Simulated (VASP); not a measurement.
# Al2Cu (I4/mcm) in VASP: notebook

Al2Cu is run at these levels: PBE; tasks: single point.

All numbers are computed with VASP 6.6.1; they aren't measurements. Logs are shortened: lines on timing, memory, paths and dates and some standing lists are left out, and cuts for length are marked.

**1. The cell of the first run**

Symmetry: I4/mcm, No. 140, tetragonal system. Conventional cell: a = 5.871 Å, b = 5.871 Å, c = 4.737 Å, α = 90.00°, β = 90.00°, γ = 90.00°. Within 3.3 Å of Al (site symmetry m2m) lie 4 Cu at 2.51 Å and 11 Al at 2.64 to 3.12 Å. Within 3.1 Å of Cu (site symmetry 422) lie 2 Cu at 2.37 Å and 8 Al at 2.51 Å.

**2. Single point, PBE (strain -0.030 along x and y, -0.030 along z)**

File INCAR:

```
PREC = Accurate
ENCUT = 520
EDIFF = 1E-6
ISMEAR = 0
SIGMA = 0.15
LREAL = False
LASPH = True
NELM = 60
ALGO = Fast
ISIF = 2
LWAVE = False
LCHARG = False
GGA = PE
NBANDS = 26
```

File KPOINTS:

```
regular mesh
0
Gamma
  12 12 12
```

File POSCAR:

```
Al2Cu
1.0
   -2.9354032152      2.9354032152      2.3683689267
    2.9354032152     -2.9354032152      2.3683689267
    2.9354032152      2.9354032152     -2.3683689267
Al Cu
4 2
Direct
    0.1587211842      0.6587211842      0.8174423684
    0.6587211842      0.8412788158      0.5000000000
    0.8412788158      0.3412788158      0.1825576316
    0.3412788158      0.1587211842      0.5000000000
    0.7500000000      0.7500000000      0.0000000000
    0.2500000000      0.2500000000      0.0000000000
```

Potentials or basis: VASP PAW PBE potentials, release 64 (Al, Cu).

Run with:

```bash
cat potpaw_PBE.64/Al/POTCAR potpaw_PBE.64/Cu/POTCAR > POTCAR
mpirun -np 1 vasp_std > vasp.out
```

OUTCAR:

```text
PREC = Accurate
   ENCUT = 520
   EDIFF = 1E-6
   ISMEAR = 0
   LREAL = False
   LASPH = True
   NELM = 60
   ISIF = 2
   GGA = PE

 ion  position               nearest neighbor table
   1  0.159  0.659  0.817-   5 2.51   6 2.51   5 2.51   6 2.51   3 2.64   3 2.81   3 2.81   2 3.01
                             4 3.01   4 3.01   2 3.01   2 3.12   4 3.12   4 3.12   2 3.12
   2  0.659  0.841  0.500-   6 2.51   5 2.51   5 2.51   6 2.51   4 2.64   4 2.81   4 2.81   1 3.01
                             3 3.01   1 3.01   3 3.01   1 3.12   3 3.12   3 3.12   1 3.12
   3  0.841  0.341  0.183-   5 2.51   6 2.51   5 2.51   6 2.51   1 2.64   1 2.81   1 2.81   4 3.01
                             2 3.01   2 3.01   4 3.01   4 3.12   2 3.12   4 3.12   2 3.12
   4  0.341  0.159  0.500-   5 2.51   6 2.51   6 2.51   5 2.51   2 2.64   2 2.81   2 2.81   1 3.01
                             3 3.01   1 3.01   3 3.01   1 3.12   3 3.12   1 3.12   3 3.12
   5  0.750  0.750  0.000-   6 2.37   6 2.37   1 2.51   3 2.51   1 2.51   3 2.51   2 2.51   4 2.51
                             4 2.51   2 2.51
   6  0.250  0.250  0.000-   5 2.37   5 2.37   1 2.51   3 2.51   1 2.51   3 2.51   4 2.51   4 2.51
                             2 2.51   2 2.51

  LATTYP: Found a body centered tetragonal cell.
 ALAT       =     5.8708064304
 C/A-ratio  =     0.8068291656

  Lattice vectors:

 A1 = (  -2.9354032152,   2.9354032152,   2.3683689267)
 A2 = (   2.9354032152,  -2.9354032152,   2.3683689267)
 A3 = (   2.9354032152,   2.9354032152,  -2.3683689267)

Analysis of symmetry for initial positions (statically):
=====================================================================
 Subroutine PRICEL returns:
 Original cell was already a primitive cell.

 Routine SETGRP: Setting up the symmetry group for a
 body centered tetragonal supercell.

 Subroutine GETGRP returns: Found 16 space group operations
 (whereof  8 operations were pure point group operations)
 out of a pool of 16 trial point group operations.

The static configuration has the point symmetry C_4h.
 The point group associated with its full space group is D_4h.

Analysis of symmetry for dynamics (positions and initial velocities):
=====================================================================
 Subroutine PRICEL returns:
 Original cell was already a primitive cell.

 Routine SETGRP: Setting up the symmetry group for a
 body centered tetragonal supercell.

 Subroutine GETGRP returns: Found 16 space group operations
 (whereof  8 operations were pure point group operations)
 out of a pool of 16 trial point group operations.

The dynamic configuration has the point symmetry C_4h.
 The point group associated with its full space group is D_4h.

 Subroutine INISYM returns: Found 16 space group operations
 (whereof  8 operations are pure point group operations),
 and found     1 'primitive' translations

----------------------------------------------------------------------------------------

                                     Primitive cell

  volume of cell :      81.6291

  direct lattice vectors                    reciprocal lattice vectors
    -2.935403215  2.935403215  2.368368927     0.000000000  0.170334350  0.211115758
     2.935403215 -2.935403215  2.368368927     0.170334350  0.000000000  0.211115758
     2.935403215  2.935403215 -2.368368927     0.170334350  0.170334350  0.000000000

  length of vectors
     4.779367683  4.779367683  4.779367683     0.271263072  0.271263072  0.240889149

  position of ions in fractional coordinates (direct lattice)
     0.158721184  0.658721184  0.817442368
     0.658721184  0.841278816  0.500000000
     0.841278816  0.341278816  0.182557632
     0.341278816  0.158721184  0.500000000
     0.750000000  0.750000000  0.000000000
     0.250000000  0.250000000  0.000000000

  ion indices of the primitive-cell ions
   primitive index   ion index
                 1           1
                 2           2
                 3           3
                 4           4
                 5           5
                 6           6

----------------------------------------------------------------------------------------

 KPOINTS: regular mesh

Automatic generation of k-mesh.
 Grid dimensions read from file:
 generate k-points for:   12   12   12

 Generating k-lattice:

  Cartesian coordinates                     Fractional coordinates (reciprocal lattice)
     0.000000000  0.014194529  0.017592980     0.083333333  0.000000000 -0.000000000
     0.014194529  0.000000000  0.017592980     0.000000000  0.083333333 -0.000000000
     0.014194529  0.014194529  0.000000000     0.000000000  0.000000000  0.083333333

  Length of vectors
     0.022605256  0.022605256  0.020074096

  Shift w.r.t. Gamma in fractional coordinates (k-lattice)
     0.000000000  0.000000000  0.000000000

 Subroutine IBZKPT returns following result:
 ===========================================

 Found    163 irreducible k-points:

 Following reciprocal coordinates:
            Coordinates               Weight
  0.000000  0.000000  0.000000      1.000000
  0.083333  0.000000 -0.000000      8.000000
  0.166667  0.000000 -0.000000      8.000000
  0.250000  0.000000 -0.000000      8.000000
  0.333333  0.000000 -0.000000      8.000000
  0.416667  0.000000 -0.000000      8.000000
[... 16 lines left out ...]
  0.500000  0.166667 -0.000000     16.000000
 -0.416667  0.166667  0.000000     16.000000
 [... further k-points ...]
   k-points           NKPTS =    163   k-points in BZ     NKDIM =    163   number of bands    NBANDS=     26
   number of dos      NEDOS =    301   number of ions     NIONS =      6
   total plane-waves  NPLWV =  46656
   dimension x,y,z NGX =    36 NGY =   36 NGZ =   36
   dimension x,y,z NGXF=    72 NGYF=   72 NGZF=   72
   ions per type =               4   2
   NGX,Y,Z   is equivalent  to a cutoff of  12.52, 12.52, 12.52 a.u.
   NGXF,Y,Z  is equivalent  to a cutoff of  25.04, 25.04, 25.04 a.u.
 SYSTEM =  unknown system
   PREC   = accura    normal or accurate (medium, high low for compatibility)
   ISTART =      0    job   : 0-new  1-cont  2-samecut
   ICHARG =      2    charge: 1-file 2-atom 10-const
   ISPIN  =      1    spin polarized calculation?
   LNONCOLLINEAR =      F non collinear calculations
   LSORBIT =      F    spin-orbit coupling
   LASPH  =      T    aspherical Exc in radial PAW
   ENCUT  =  520.0 eV  38.22 Ry    6.18 a.u.   8.89  8.89  8.89*2*pi/ulx,y,z
   NELM   =     60;   NELMIN=  2; NELMDL= -5     # of ELM steps
   EDIFF  = 0.1E-05   stopping-criterion for ELM
   LREAL  =      F    real-space projection
   EDIFFG = 0.1E-04   stopping-criterion for IOM
   NSW    =      0    number of steps for IOM
   IBRION =     -1    ionic relax: 0-MD 1-quasi-New 2-CG
   NFREE  =      0    steps in history (QN), initial steepest desc. (CG)
   ISIF   =      2    stress and relaxation
   ISYM   =      2    0-nonsym 1-usesym 2-fastsym
   POTIM  = 0.5000    time-step for ionic-motion
   TEBEG  =    0.0;   TEEND  =   0.0 temperature during run
   PSTRESS=    0.0 pullay stress
   NELECT =      34.0000    total number of electrons
   NUPDOWN=      -1.0000    fix difference up-down
   EMIN   =  10.00;   EMAX   =-10.00  energy-range for DOS
   EFERMI =   0.00;   METHOD = LEGACY
   ISMEAR =     0;   SIGMA  =   0.15  broadening in eV -4-tet -1-fermi 0-gaus
   EFERMI_NEDOS =   21; number of points for ismear=-14 and -15
   IALGO  =     68    algorithm
   IMIX   =      4    mixing-type and parameters
     AMIX     =   0.40;   BMIX     =  1.00
     AMIX_MAG =   1.60;   BMIX_MAG =  1.00
  volume/ion in A,a.u.               =      13.60        91.81
  Fermi-wavevector in a.u.,A,eV,Ry     =   1.222605  2.310388 20.337486  1.494763
  Thomas-Fermi vector in A             =   2.357746
   LORBIT       =      0    0 simple, 1 ext, 2 COOP (PROOUT), +10 PAW based schemes
   GGA     = PE    functional components
   LHFCALC =     F    Hartree Fock is set to
   AEXX    =    0.0000 exact exchange contribution
   IVDW    =     0    specifies the selected vdW correction
   LEPSILON=     F    determine dielectric tensor
   LRPA    =     F    only Hartree local field effects (RPA)
 non-spin polarized calculation
 RMM-DIIS sequential band-by-band and
 Gauss-broadening in eV      SIGMA  =   0.15
  energy-cutoff  :      520.00
  volume of cell :       81.63
 maximum number of plane-waves:      2228
   NGX = 17   NGY = 17   NGZ = 17

 number of electron      34.0000025 magnetization

 Free energy of the ion-electron system (eV)
  ---------------------------------------------------
  ext. energy  EPLUGINS =         0.00000000
  ---------------------------------------------------
  free energy    TOTEN  =       -23.12305444 eV

  energy without entropy =      -23.10013543  energy(sigma->0) =      -23.11159493

 E-fermi :   9.0258     XC(G=0): -11.2453

 val. band max:        9.0041449703   @ k =  -0.2500   0.4167   0.2500
 cond. band min:       9.0498435724   @ k =   0.2500   0.2500  -0.0000
 fundamental gap:      0.0456986021
 Fermi energy:         9.0257792991

 k-point     1 :       0.0000    0.0000    0.0000
  band No.  band energies     occupation
      1      -2.3928      2.00000
      2       3.2758      2.00000
      3       3.4449      2.00000
      4       3.4449      2.00000
      5       3.4704      2.00000
      6       4.4556      2.00000
[... 18 lines left out ...]
     25      14.6514      0.00000
     26      15.3151      0.00000

 k-point     2 :       0.0833    0.0000   -0.0000
  band No.  band energies     occupation
      1      -2.3156      2.00000
      2       3.2709      2.00000
      3       3.4315      2.00000
      4       3.4429      2.00000
      5       3.4903      2.00000
      6       4.4435      2.00000
[... 18 lines left out ...]
     25      14.7391      0.00000
[... 608 lines left out ...]
     25      15.6367      0.00000
     26      16.0050      0.00000

 k-point    24 :      -0.4167    0.1667    0.0000
  band No.  band energies     occupation
      1      -1.1073      2.00000
      2       2.1658      2.00000
      3       2.4919      2.00000
      4       3.4627      2.00000
      5       3.6541      2.00000
      6       4.0862      2.00000
[... 18 lines left out ...]
     25      15.2758      0.00000
     26      16.7041      0.00000

 [... further k-points ...]

------------------------ aborting loop because EDIFF is reached ----------------------------------------

  FORCE on cell =-STRESS in cart. coord.  units (eV):
  Direction    XX          YY          ZZ          XY          YZ          ZX
  --------------------------------------------------------------------------------------
  -------------------------------------------------------------------------------------
  Total        5.9336110      5.9336110      5.6426060      0.0000000      0.0000000      0.0000000
  in kB      116.4621429    116.4621429    110.7504322      0.0000000      0.0000000      0.0000000
  external PRESSURE =     114.5582393 kB  Pullay stress =       0.0000000 kB

 VOLUME and BASIS-vectors are now :
 -----------------------------------------------------------------------------
  energy-cutoff  :      520.00
  volume of cell :       81.63
      direct lattice vectors                 reciprocal lattice vectors
    -2.935403215  2.935403215  2.368368927     0.000000000  0.170334350  0.211115758
     2.935403215 -2.935403215  2.368368927     0.170334350  0.000000000  0.211115758
     2.935403215  2.935403215 -2.368368927     0.170334350  0.170334350  0.000000000

 POSITION                                       TOTAL-FORCE (eV/Angst)
 -----------------------------------------------------------------------------------
      3.86722      0.93182     -0.00000        -0.056965     -0.056965     -0.000000
      2.00358      0.93182      2.36837         0.056965     -0.056965     -0.000000
     -0.93182      2.00358      2.36837         0.056965      0.056965      0.000000
      0.93182      2.00358      0.00000        -0.056965      0.056965     -0.000000
      0.00000      0.00000      3.55255         0.000000     -0.000000     -0.000000
      0.00000      0.00000      1.18418         0.000000     -0.000000     -0.000000
 -----------------------------------------------------------------------------------
    total drift:                                0.000000     -0.000000      0.000000

  FREE ENERGIE OF THE ION-ELECTRON SYSTEM (eV)
  ---------------------------------------------------
  free  energy   TOTEN  =       -23.1230544412 eV

  energy  without entropy=      -23.1001354284  energy(sigma->0) =      -23.11159493
```

Run time: 14 min. Hardware: 1 thread of Intel Xeon 8259CL, shared host; peak memory 0.42 GiB.

What came out:

```yaml
Free_energy: -23.1231 eV
Pressure: 11.5 GPa
Largest_force: 0.081 eV/Å
Band_gap_on_the_k_mesh: zero (bands 17 and 18 overlap by 4.58 eV)
```

Forces in eV/Å, atoms in the order of the input:
```
Al  -0.057 -0.057  0.000
Al   0.057 -0.057  0.000
Al   0.057  0.057  0.000
Al  -0.057  0.057  0.000
Cu   0.000  0.000  0.000
Cu   0.000  0.000  0.000
```

Caveat: the cell differs from its parent crystal (strain -0.030 along x and y, -0.030 along z); the cell stands under pressure.

(Continued in part 2 of 2.)

The gap in the log of VASP goes by the Fermi energy; the results here count the filled bands.